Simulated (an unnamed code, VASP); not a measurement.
One calculation of TiCo2, two programs

```
CELL_PARAMETERS angstrom
0.00000 3.27632 3.27632
3.27632 0.00000 3.27632
3.27632 3.27632 0.00000
ATOMIC_POSITIONS crystal
Ti 0.50000 0.50000 0.50000
Ti 0.75000 0.75000 0.75000
Co 0.12500 0.12500 0.12500
Co 0.62500 0.12500 0.12500
Co 0.12500 0.12500 0.62500
Co 0.12500 0.62500 0.12500
```

Alike in both runs: functional PBEsol; k mesh 10 × 10 × 10; occupations gaussian, width 0.1 eV; collinear spin.

The unnamed code relaxed the structure, and its values are those at the end. VASP's run is a single point on that final structure, the one shown.

```csv
,VASP,unnamed code
version,VASP 6.6.1,unnamed code
potentials or method,"VASP PAW PBE potentials, release 64 (Ti_sv, Co)","scalar-relativistic, plane waves, PAW"
plane-wave cutoff (eV),550,420
valence electrons in the cell,60,92
```

VASP gave:

- gap on the k mesh at the Fermi level (eV): none
- pressure (GPa): -0.7
- net moment per atom (μB): 0.00

Estimate the unnamed code's values.

gap on the k mesh at the Fermi level (eV): none; pressure (GPa): 0.0; net moment per atom (μB): 0.00.

VASP's potentials were made for PBE, not for PBEsol. A gap of «none» marks a metal or a gap that the smearing closes. VASP's potentials hold 60 valence electrons a cell and the unnamed code's 92, so a difference there can come from the potentials and not from the codes. The unnamed code's warnings: seeded moment not kept.

Time and hardware:

- unnamed code: 83 s of wall time on 1 thread of a virtual AMD Turin (Zen 5), started by `dft run input.yaml --threads 1 --pin off --max-ram 2560MiB --backend cpu --events-out ev --progress --plain --runs-dir out`.

Each run was timed once on a shared host, so it is rough. The unnamed code's time covers its whole relaxation, of 2 steps. The unnamed code was a development build. These times show the scale of the cost.
